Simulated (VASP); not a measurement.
# Na2ZnSnS4 (P1) in VASP: a series of runs, part 2 of 2

VASP 6.6.1. Earlier steps stand in the parts before.

### Step 3. Single point, PBE

Contents of INCAR:

```
ALGO     = Normal         # electronic algorithm
EDIFF    = 1E-6           # SCF threshold, eV
ENCUT    = 400            # plane-wave cutoff, eV
GGA      = PE             # functional
GGA_COMPAT= False        
ISIF     = 2              # what is computed and relaxed
ISMEAR   = -1             # smearing method
LASPH    = True           # aspherical terms in the spheres
LCHARG   = False          # write CHGCAR
LREAL    = False          # projectors in reciprocal space
LWAVE    = False          # write WAVECAR
NBANDS   = 42             # bands
NELM     = 120            # most SCF steps
PREC     = Accurate       # precision mode
SIGMA    = 0.05           # smearing width, eV
```

Contents of KPOINTS:

```
k-points
0
Gamma
  3 3 3
```

Contents of POSCAR:

```
Na2ZnSnS4
1.0
    4.3272550000      4.4383260000     -0.0952250000
    4.4903990000     -4.5990630000      0.0087840000
    4.4591160000     -0.0288710000     -4.5394550000
Zn Sn Na S
1 1 2 4
Direct
   -0.0020018804      1.0048551217      0.4716148252
    0.2698708309      0.7260297236      0.0119249988
    0.7277464723      0.1785488828      1.0601824923
    0.5517271261      0.4305175633      0.5142340767
    0.6412897488      0.8679520285      0.9581208040
    0.1807521637      0.3235100411      1.0673328819
    0.3234705218      0.1082138555      0.5296417896
    0.8948934591      0.6190815525      0.5410219471
```

Potentials or basis: VASP PAW PBE potentials, release 64 (Zn, Sn_d, Na_pv, S).

Command:

```sh
cat potpaw_PBE.64/Zn/POTCAR potpaw_PBE.64/Sn_d/POTCAR potpaw_PBE.64/Na_pv/POTCAR potpaw_PBE.64/S/POTCAR > POTCAR
mpirun -np 1 vasp_std > vasp.out
```

OUTCAR:

```text
EDIFF = 1E-6
   ENCUT = 400
   GGA = PE
   ISIF = 2
   ISMEAR = -1
   LASPH = True
   LREAL = False
   NELM = 120
   PREC = Accurate

 ion  position               nearest neighbor table
   1  0.998  0.005  0.472-   6 1.98   8 2.31   7 2.36   5 2.38
   2  0.270  0.726  0.012-   5 2.25   6 2.44   8 2.66   7 2.66
   3  0.728  0.179  0.060-   5 2.50   7 2.57   8 2.69
   4  0.552  0.431  0.514-   7 2.41   8 2.54   6 2.77
   5  0.641  0.868  0.958-   2 2.25   1 2.38   3 2.50
   6  0.181  0.324  0.067-   1 1.98   2 2.44   4 2.77
   7  0.323  0.108  0.530-   1 2.36   4 2.41   3 2.57   2 2.66
   8  0.895  0.619  0.541-   1 2.31   4 2.54   2 2.66   3 2.69

  LATTYP: Found a triclinic cell.
 ALAT       =    11.1931811379
 B/A-ratio  =     0.5742501095
 C/A-ratio  =     0.8034910815
 COS(alpha) =     0.0017477632
 COS(beta)  =     0.4119363687
 COS(gamma) =     0.8689009967

  Lattice vectors:

 A1 = (   4.5216820000,  -9.1692550000,   4.5570230000)
 A2 = (   4.4903990000,  -4.5990630000,   0.0087840000)
 A3 = (  -0.1005780000,  -0.1029950000,   8.9924690000)

Analysis of symmetry for initial positions (statically):
=====================================================================
 Subroutine PRICEL returns:
 Original cell was already a primitive cell.

 Routine SETGRP: Setting up the symmetry group for a
 triclinic supercell.

 Subroutine GETGRP returns: Found  1 space group operations
 (whereof  1 operations were pure point group operations)
 out of a pool of  2 trial point group operations.

The static configuration has the point symmetry C_1 .

Analysis of symmetry for dynamics (positions and initial velocities):
=====================================================================
 Subroutine PRICEL returns:
 Original cell was already a primitive cell.

[... 129 lines left out ...]
  volume/ion in A,a.u.               =      22.38       151.03
  Fermi-wavevector in a.u.,A,eV,Ry     =   1.161840  2.195560 18.366133  1.349873
  Thomas-Fermi vector in A             =   2.298408
   LORBIT       =      0    0 simple, 1 ext, 2 COOP (PROOUT), +10 PAW based schemes
   GGA     = PE    functional components
   LHFCALC =     F    Hartree Fock is set to
   AEXX    =    0.0000 exact exchange contribution
   IVDW    =     0    specifies the selected vdW correction
   LEPSILON=     F    determine dielectric tensor
   LRPA    =     F    only Hartree local field effects (RPA)
 non-spin polarized calculation
  energy-cutoff  :      400.00
  volume of cell :      179.05
 maximum number of plane-waves:      3269
   NGX = 21   NGY = 21   NGZ = 21

 number of electron      63.9999981 magnetization

 Free energy of the ion-electron system (eV)
  ---------------------------------------------------
  ext. energy  EPLUGINS =         0.00000000
  ---------------------------------------------------
  free energy    TOTEN  =       -28.65947648 eV

  energy without entropy =      -28.65947633  energy(sigma->0) =      -28.65947640

 E-fermi :   3.2020     XC(G=0):  -8.8530

 val. band max:        2.5270549631   @ k =   0.0000   0.0000   0.0000
 cond. band min:       3.8754962023   @ k =   0.0000   0.0000   0.0000
 fundamental gap:      1.3484412391
 Fermi energy:         3.2020359138

 k-point     1 :       0.0000    0.0000    0.0000
  band No.  band energies     occupation
      1     -19.9415      2.00000
      2     -19.9153      2.00000
      3     -19.9079      2.00000
      4     -19.8937      2.00000
      5     -19.8916      2.00000
      6     -19.8713      2.00000
[... 619 lines left out ...]
     41       9.6962      0.00000
     42      10.0887      0.00000

------------------------ aborting loop because EDIFF is reached ----------------------------------------

  FORCE on cell =-STRESS in cart. coord.  units (eV):
  Direction    XX          YY          ZZ          XY          YZ          ZX
  --------------------------------------------------------------------------------------
  -------------------------------------------------------------------------------------
  Total       12.5766948      3.6822653      6.2043255      1.4368171     -0.8628897      1.8441529
  in kB      112.5412845     32.9503791     55.5187810     12.8572129     -7.7214816     16.5022165
  external PRESSURE =      67.0034815 kB  Pullay stress =       0.0000000 kB

 VOLUME and BASIS-vectors are now :
 -----------------------------------------------------------------------------
  energy-cutoff  :      400.00
  volume of cell :      179.05
      direct lattice vectors                 reciprocal lattice vectors
     4.327255000  4.438326000 -0.095225000     0.116603910  0.114066241  0.113814798
     4.490399000 -4.599063000  0.008784000     0.112542597 -0.107339638  0.111233507
     4.459116000 -0.028871000 -4.539455000    -0.002228248 -0.002600495 -0.222463036

 POSITION                                       TOTAL-FORCE (eV/Angst)
 -----------------------------------------------------------------------------------
      6.44338      4.39350     -2.23587        -0.798636      1.538252     -4.218890
      4.48114     -2.14163     -0.07345        -1.555422     -2.014864     -0.382964
      4.21926      2.40708     -0.34093         0.701525      0.106595      0.219410
      6.61369      0.45392     -2.38310         0.553736     -0.485200      0.150001
     10.94485     -1.17318     -4.40279         1.103409      1.244616      0.269929
      2.53510     -0.68755     -0.32002         0.463064     -2.091630      4.405426
      4.24740      0.92269     -2.43414        -0.719904      1.218248     -2.096911
      9.06484      1.10901     -2.53572         0.252228      0.483983      1.653999
 -----------------------------------------------------------------------------------
    total drift:                                0.001369      0.001411      0.000434

  FREE ENERGIE OF THE ION-ELECTRON SYSTEM (eV)
  ---------------------------------------------------
  free  energy   TOTEN  =       -28.6594764799 eV

  energy  without entropy=      -28.6594763261  energy(sigma->0) =      -28.65947640
```

OSZICAR:

```text
N       E                     dE             d eps       ncg     rms          rms(c)
DAV:   1     0.586919588041E+03    0.58692E+03   -0.26048E+04  1176   0.149E+03
DAV:   2     0.567418682890E+02   -0.53018E+03   -0.50415E+03  1192   0.417E+02
DAV:   3    -0.262309810435E+02   -0.82973E+02   -0.80863E+02  1426   0.163E+02
DAV:   4    -0.306682810423E+02   -0.44373E+01   -0.44008E+01  1416   0.389E+01
DAV:   5    -0.308115022749E+02   -0.14322E+00   -0.14310E+00  1496   0.718E+00    0.134E+01
DAV:   6    -0.286564149957E+02    0.21551E+01   -0.36825E+00  1726   0.400E+01    0.103E+01
DAV:   7    -0.286598028817E+02   -0.33879E-02   -0.27666E+00  1360   0.824E+00    0.504E+00
DAV:   8    -0.286532093001E+02    0.65936E-02   -0.16047E-01  1440   0.378E+00    0.211E+00
DAV:   9    -0.286585246089E+02   -0.53153E-02   -0.33783E-02  1504   0.199E+00    0.465E-01
DAV:  10    -0.286584663540E+02    0.58255E-04   -0.68199E-03  1472   0.102E+00    0.204E-01
DAV:  11    -0.286593162318E+02   -0.84988E-03   -0.21503E-03  1272   0.341E-01    0.690E-02
DAV:  12    -0.286594371129E+02   -0.12088E-03   -0.33065E-04  1576   0.146E-01    0.389E-02
DAV:  13    -0.286594640401E+02   -0.26927E-04   -0.63990E-05  1264   0.730E-02    0.208E-02
DAV:  14    -0.286594755957E+02   -0.11556E-04   -0.26684E-05  1424   0.327E-02    0.811E-03
DAV:  15    -0.286594764799E+02   -0.88415E-06   -0.22684E-06  1112   0.138E-02
   1 F= -.28659476E+02 E0= -.28659476E+02  d E =-.153766E-06
```

It took 52 s on 1 thread of Intel Xeon (Emerald Rapids), shared host; peak memory 0.28 GiB.

Results:

| Property | Result |
| --- | --- |
| Free energy | -28.6595 eV |
| Pressure | 6.7 GPa |
| Largest force | 4.899 eV/Å |
| Band gap on the k mesh | 1.35 eV |

Forces on the atoms (eV/Å):
```
Zn  -0.799  1.538 -4.219
Sn  -1.555 -2.015 -0.383
Na   0.702  0.107  0.219
Na   0.554 -0.485  0.150
S    1.103  1.245  0.270
S    0.463 -2.092  4.405
S   -0.720  1.218 -2.097
S    0.252  0.484  1.654
```

Stress tensor (GPa, compression positive):
```
11.25  1.29  1.65
 1.29  3.30 -0.77
 1.65 -0.77  5.55
```

Levels at points of the mesh, in eV from the valence-band top:
```tsv
k point	band 29	band 30	band 31	band 32	band 33	band 34	band 35	band 36
(0.00, 0.00, 0.00)	-1.35	-0.60	-0.39	0.00	1.35	3.30	4.07	4.95
```

Caveat: the stress differs along the axes, from 3 to 11 GPa; spin-orbit coupling is left out, which moves the levels of the heavy elements; forces of over 1 eV/Å act on the atoms, so gaps and moduli don't describe the material at rest.

### Step 4. Single point, PBE

Contents of INCAR:

```
  PREC = Accurate
  ENCUT = 400
  EDIFF = 1E-6
  ISMEAR = -1
  SIGMA = 0.05
  LREAL = False
  LASPH = True
  NELM = 120
  ALGO = Normal
  ISIF = 2
  LWAVE = False
  LCHARG = True
  GGA = PE
  LELF = True
  LVHAR = True
  NBANDS = 42
  GGA_COMPAT = False
```

Contents of KPOINTS:

```
Automatic mesh
0
Gamma
  3 3 3
```

Contents of POSCAR:

```
Na2ZnSnS4
1.0
    4.3272550000      4.4383260000     -0.0952250000
    4.4903990000     -4.5990630000      0.0087840000
    4.4591160000     -0.0288710000     -4.5394550000
Zn Sn Na S
1 1 2 4
Direct
   -0.0289967610      1.0101444549      0.5078429735
    0.2863112566      0.7347509379     -0.0088032456
    0.6754637014      0.1532514097      1.0937002634
    0.5619027480      0.4476703224      0.4897495728
    0.6534024752      0.8682707436      0.9530096982
    0.2212585369      0.3372037171      1.0325370894
    0.2982725783      0.0867878940      0.5480914204
    0.8918424414      0.5892561732      0.5588733295
```

Command:

```sh
cat potpaw_PBE.64/Zn/POTCAR potpaw_PBE.64/Sn_d/POTCAR potpaw_PBE.64/Na_pv/POTCAR potpaw_PBE.64/S/POTCAR > POTCAR
mpirun -np 1 vasp_std > vasp.out
```

Run time: 68 s. Hardware: 1 thread of Intel Xeon (Emerald Rapids), shared host; peak memory 0.29 GiB.

Results (log left out):

* Free energy: -28.5357 eV
* Pressure: 6.1 GPa
* Largest force: 2.979 eV/Å
* Band gap on the k mesh: 1.40 eV

Forces on the atoms (eV/Å):
```
Zn  -1.180  1.114  0.741
Sn  -1.860 -1.971 -1.237
Na   1.001  0.087  0.522
Na  -0.120 -0.322  0.236
S    0.499  0.529 -1.091
S   -0.358 -0.825  0.411
S    1.070  1.280 -1.890
S    0.948  0.109  2.308
```

Stress tensor (GPa, compression positive):
```
10.35  2.67  0.56
 2.67  3.65  2.96
 0.56  2.96  4.27
```

Levels at points of the mesh, in eV from the valence-band top:
| k point | band 30 | band 31 | band 32 | band 33 | band 34 | band 35 |
| --- | --- | --- | --- | --- | --- | --- |
| (0.00, 0.00, 0.00) | -0.64 | -0.38 | 0.00 | 1.40 | 2.97 | 4.06 |

Caveat: the stress differs along the axes, from 4 to 10 GPa; spin-orbit coupling is left out, which moves the levels of the heavy elements; forces of over 1 eV/Å act on the atoms, so gaps and moduli don't describe the material at rest. A k mesh can miss the band edges.

### Step 5. Summary

| cell | gap on the mesh (eV) | pressure (GPa) | largest force (eV/Å) |
| --- | --- | --- | --- |
| as given, atomic positions A | 1.94 | 6.2 | 4.02 |
| as given, atomic positions B | 1.35 | 6.7 | 4.90 |
| as given, atomic positions C | 1.40 | 6.1 | 2.98 |

Alike in all rows: task single point; level PBE; potentials or basis VASP PAW PBE potentials, release 64 (Zn, Sn_d, Na_pv, S); no spin polarisation; k mesh 3 × 3 × 3; cutoff (eV) 400; smearing fermi-dirac 0.05 eV.

Caveats: spin-orbit coupling is left out, which moves the levels of the heavy elements; forces of over 1 eV/Å act on the atoms, so gaps and moduli don't describe the material at rest; the stress differs along the axes, from 1 to 12 GPa (at least some runs); the stress differs along the axes, from 3 to 11 GPa (at least some runs); the stress differs along the axes, from 4 to 10 GPa (at least some runs).

Absolute energies hang on the potentials; compare differences alone.
